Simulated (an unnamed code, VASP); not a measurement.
BaTe: VASP beside the unnamed code

The input INCAR:

```
SYSTEM = BaTe
ALGO = Normal ; EDIFF = 1E-6
ENCUT = 520 ; GGA = PE
ISIF = 2 ; ISMEAR = 0
LASPH = .TRUE. ; LCHARG = .FALSE.
LREAL = .FALSE. ; LWAVE = .FALSE.
NBANDS = 15 ; NELM = 100
PREC = Accurate ; SIGMA = 0.05
```

The input KPOINTS:

```
k-points
0
G
  8 8 8
  0 0 0
```

Contents of POSCAR:

```
BaTe
1.0
    4.3207023377      0.5194979350      0.5194979350
    0.5194979350      4.3207023377      0.5194979350
    0.5194979350      0.5194979350      4.3207023377
Ba Te
1 1
Direct
    0.0000000000      0.0000000000      0.0000000000
    0.5000000000      0.5000000000      0.5000000000
```

Input for the unnamed code:

```yaml
crystal:
  lattice:
    - [4.3207023377, 0.519497935, 0.519497935]
    - [0.519497935, 4.3207023377, 0.519497935]
    - [0.519497935, 0.519497935, 4.3207023377]
  atoms:
    - { symbol: Ba, position: [0.0, 0.0, 0.0] }
    - { symbol: Te, position: [0.5, 0.5, 0.5] }
basis:
  ecutwfc: 420
kpoints:
  mp_grid: { grid: [8, 8, 8] }
hamiltonian:
  xc: pbe
scf:
  occupations: { method: gaussian, width: 0.05 }
output:
  forces: true
  stress: true
  eigenvalues: true
```

Alike in both runs: task single point; functional PBE; k mesh 8 × 8 × 8; occupations gaussian, width 0.05 eV; no spin polarisation.

```csv
,VASP,unnamed code
version,VASP 6.6.1,unnamed code
potentials or method,"VASP PAW PBE potentials, release 64 (Ba_sv, Te)","scalar-relativistic, plane waves, PAW"
plane-wave cutoff (eV),520,420
valence electrons in the cell,16,26
```

The unnamed code gave:

- gap on the k mesh at the Fermi level (eV): 0.92
- least direct gap on the mesh (eV): 1.16
- pressure (GPa): 2.5
- traceless stress, the component that is largest in VASP (GPa): 0.45

Q: Which values does VASP return?

A: gap on the k mesh at the Fermi level (eV): 0.83; least direct gap on the mesh (eV): 1.07; pressure (GPa): 3.0; traceless stress, the component that is largest in VASP (GPa): 0.42.

VASP's potentials hold 16 valence electrons a cell and the unnamed code's 26, so a difference there can come from the potentials and not from the codes.

Spin-orbit coupling is off throughout.
